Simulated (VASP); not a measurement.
# ZrN (Fm-3m) in VASP: elastic constants with PBEsol

Aim: the elastic constants of ZrN with PBEsol.

All numbers are computed with VASP 6.6.1; they aren't measurements. Logs are shortened: lines on timing, memory, paths and dates and some standing lists are left out, and cuts for length are marked.

**1. The cell of the first run**

It takes space group Fm-3m (No. 225, cubic). The conventional cell has a = 4.511 Å, b = 4.511 Å, c = 4.511 Å, α = 90.00°, β = 90.00°, γ = 90.00°. Within 3.0 Å of Zr (site symmetry m-3m) lie 6 N at 2.26 Å. Within 3.0 Å of N (site symmetry m-3m) lie 6 Zr at 2.26 Å.

**2. Elastic constants, PBEsol**

INCAR

```
SYSTEM = ZrN
PREC = Accurate
ENCUT = 600
EDIFF = 1E-8
ISMEAR = -1
SIGMA = 0.15
LREAL = .FALSE.
LASPH = .TRUE.
NELM = 120
ALGO = Normal
ISIF = 3
LWAVE = .FALSE.
LCHARG = .FALSE.
GGA = PS
NBANDS = 16
IBRION = 6
NFREE = 2
POTIM = 0.015
NSW = 1
GGA_COMPAT = .FALSE.
```

KPOINTS

```
regular mesh
0
G
  16 16 16
  0 0 0
```

POSCAR

```
ZrN
1.0
    0.0000000000      2.2553468967      2.2553468967
    2.2553468967      0.0000000000      2.2553468967
    2.2553468967      2.2553468967      0.0000000000
Zr N
1 1
Direct
    0.0000000000      0.0000000000      0.0000000000
    0.5000000000      0.5000000000      0.5000000000
```

Potentials or basis: VASP PAW PBE potentials, release 64 (Zr_sv, N).

Command:

```console
$ cat potpaw_PBE.64/Zr_sv/POTCAR potpaw_PBE.64/N/POTCAR > POTCAR
$ mpirun -np 1 vasp_std > vasp.out
```

OUTCAR:

```text
SYSTEM = ZrN
   PREC = Accurate
   ENCUT = 600
   EDIFF = 1E-8
   ISMEAR = -1
   LREAL = .FALSE.
   LASPH = .TRUE.
   NELM = 120
   ISIF = 3
   GGA = PS
   IBRION = 6
   NFREE = 2
   POTIM = 0.015
   NSW = 1

 ion  position               nearest neighbor table
   1  0.000  0.000  0.000-   2 2.26   2 2.26   2 2.26   2 2.26   2 2.26   2 2.26
   2  0.500  0.500  0.500-   1 2.26   1 2.26   1 2.26   1 2.26   1 2.26   1 2.26

  LATTYP: Found a face centered cubic cell.
 ALAT       =     4.5106937934

  Lattice vectors:

 A1 = (   0.0000000000,   2.2553468967,   2.2553468967)
 A2 = (   2.2553468967,   0.0000000000,   2.2553468967)
 A3 = (   2.2553468967,   2.2553468967,   0.0000000000)

Analysis of symmetry for initial positions (statically):
=====================================================================
 Subroutine PRICEL returns:
 Original cell was already a primitive cell.

 Routine SETGRP: Setting up the symmetry group for a
 face centered cubic supercell.

 Subroutine GETGRP returns: Found 48 space group operations
 (whereof 48 operations were pure point group operations)
 out of a pool of 48 trial point group operations.

The static configuration has the point symmetry O_h .

Analysis of symmetry for dynamics (positions and initial velocities):
=====================================================================
 Subroutine PRICEL returns:
 Original cell was already a primitive cell.

 Routine SETGRP: Setting up the symmetry group for a
 face centered cubic supercell.

 Subroutine GETGRP returns: Found 48 space group operations
 (whereof 48 operations were pure point group operations)
 out of a pool of 48 trial point group operations.

The dynamic configuration has the point symmetry O_h .

 Subroutine INISYM returns: Found 48 space group operations
 (whereof 48 operations are pure point group operations),
 and found     1 'primitive' translations

[... 785 lines left out ...]
      5      -3.7131      2.00000
      6       8.8224      2.00000
[... 8 lines left out ...]
     15      22.3784      0.00000
     16      33.5034      0.00000

 [... further k-points ...]

------------------------ aborting loop because EDIFF is reached ----------------------------------------

  FORCE on cell =-STRESS in cart. coord.  units (eV):
  Direction    XX          YY          ZZ          XY          YZ          ZX
  --------------------------------------------------------------------------------------
  -------------------------------------------------------------------------------------
  Total        1.2034687      1.1915187      1.1915187      0.0000000     -0.0000000      0.0000000
  in kB       84.0379298     83.2034596     83.2034596      0.0000000     -0.0000000      0.0000000
  external PRESSURE =      83.4816164 kB  Pullay stress =       0.0000000 kB
[... 17 lines left out ...]
  FREE ENERGIE OF THE ION-ELECTRON SYSTEM (eV)
  ---------------------------------------------------
  free  energy   TOTEN  =       -21.5585662588 eV

  energy  without entropy=      -21.5134256032  energy(sigma->0) =      -21.53599593

 INTERNAL STRAIN TENSORS FROM STRAINED CELLS
 ============================================

 INTERNAL STRAIN TENSOR FOR ION    1 for displacements in x,y,z  (eV/Angst):
          X           Y           Z          XY          YZ          ZX
  --------------------------------------------------------------------------------
  x     0.00000     0.00000    -0.00000     0.00000    -0.00000    -0.00000
  y    -0.00000    -0.00000    -0.00000     0.00000    -0.00000    -0.00000
  z    -0.00000    -0.00000     0.00000    -0.00000     0.00000    -0.00000

 INTERNAL STRAIN TENSORS FROM DISPLACED ATOMS
 ============================================

 INTERNAL STRAIN TENSOR FOR ION    1 for displacements in x,y,z  (eV/Angst):
          X           Y           Z          XY          YZ          ZX
  --------------------------------------------------------------------------------
  x     0.00000     0.00000     0.00000     0.00000     0.00000     0.00000
  y     0.00000     0.00000     0.00000     0.00000     0.00000     0.00000
  z     0.00000     0.00000     0.00000     0.00000     0.00000     0.00000

 INTERNAL STRAIN TENSOR FOR ION    2 for displacements in x,y,z  (eV/Angst):
          X           Y           Z          XY          YZ          ZX
  --------------------------------------------------------------------------------
  x     0.00000     0.00000     0.00000     0.00000     0.00000     0.00000
  y     0.00000     0.00000     0.00000     0.00000     0.00000     0.00000
  z     0.00000     0.00000     0.00000     0.00000     0.00000     0.00000

 Eigenvectors and eigenvalues of the dynamical matrix
 ----------------------------------------------------

   1 f  =   15.834001 THz    99.487961 2PiTHz  528.165416 cm-1    65.484136 meV
             X         Y         Z           dx          dy          dz
      0.000000  0.000000  0.000000     0.364742    0.000000   -0.000000
      2.255347  2.255347  2.255347    -0.931109    0.000000   -0.000000
[... 21 lines left out ...]
   6 f/i=    0.000496 THz     0.003115 2PiTHz    0.016535 cm-1     0.002050 meV
             X         Y         Z           dx          dy          dz
      0.000000  0.000000  0.000000     0.096654    0.863418   -0.334860
      2.255347  2.255347  2.255347     0.037862    0.338225   -0.131174

--------------------------------------------------------------------------------------------------------

 ELASTIC MODULI CONTR FROM IONIC RELAXATION (kBar)
 Direction    XX          YY          ZZ          XY          YZ          ZX
 --------------------------------------------------------------------------------
 XX           0.0000      0.0000      0.0000      0.0000      0.0000      0.0000
 YY           0.0000      0.0000      0.0000      0.0000      0.0000      0.0000
 ZZ           0.0000      0.0000      0.0000      0.0000      0.0000      0.0000
 XY           0.0000      0.0000      0.0000      0.0000      0.0000      0.0000
 YZ           0.0000      0.0000      0.0000      0.0000      0.0000      0.0000
 ZX           0.0000      0.0000      0.0000      0.0000      0.0000      0.0000
 --------------------------------------------------------------------------------

 TOTAL ELASTIC MODULI (kBar)
 Direction    XX          YY          ZZ          XY          YZ          ZX
 --------------------------------------------------------------------------------
 XX        6587.6529   1140.1915   1140.1915      0.0000      0.0000      0.0000
 YY        1140.1915   6587.6529   1140.1915      0.0000     -0.0000      0.0000
 ZZ        1140.1915   1140.1915   6587.6529      0.0000      0.0000      0.0000
 XY           0.0000      0.0000      0.0000   1296.0083      0.0000     -0.0000
 YZ           0.0000     -0.0000      0.0000      0.0000   1296.0083      0.0000
 ZX           0.0000      0.0000      0.0000     -0.0000      0.0000   1296.0083
 --------------------------------------------------------------------------------
```

It took 26 min on 1 thread of Intel Xeon 6975P-C (Granite Rapids), shared host; peak memory 0.85 GiB.

Results:

| Property | Result |
| --- | --- |
| Elastic constants C11, C12, C44 | 667, 122, 130 GPa |
| Voigt bulk modulus | 304 GPa |
| Highest phonon frequency at Γ | 528 cm⁻¹ |

Phonon frequencies in cm⁻¹ (negative: imaginary):
| q point | frequencies |
| --- | --- |
| (0.000, 0.000, 0.000) | 0 0 0 528 528 528 |

Elastic tensor in Voigt notation (GPa, in the Cartesian axes of the cell as first typed):
```
667 122 122   0   0   0
122 667 122   0   0   0
122 122 667   0   0   0
  0   0   0 130   0   0
  0   0   0   0 130   0
  0   0   0   0   0 130
```

Clamped-ion elastic tensor (GPa):
```
667 122 122   0   0   0
122 667 122   0   0   0
122 122 667   0   0   0
  0   0   0 130   0   0
  0   0   0   0 130   0
  0   0   0   0   0 130
```

On the elastic constants: the cell is under a pressure of 8.3 GPa, the mean of the first three numbers on OUTCAR's first "in kB" line. That line isn't among those quoted here. By the convention of its IBRION = 6 tables, VASP leaves the pressure out of the nine constants of the upper-left block (C11, C12, …, C33). The slopes of stress against strain, which give the moduli and decide stability, include it. So 8.3 GPa was added to those nine, and the others, such as C44, are unchanged. That makes C11 667 GPa in place of 659, and the Voigt bulk modulus 304 GPa in place of 296. The table in the OUTCAR excerpt is as VASP printed it.

Caveat: the cell is under stress, which shifts elastic constants; the PAW data sets were made with another functional, which shifts forces and pressure a little.
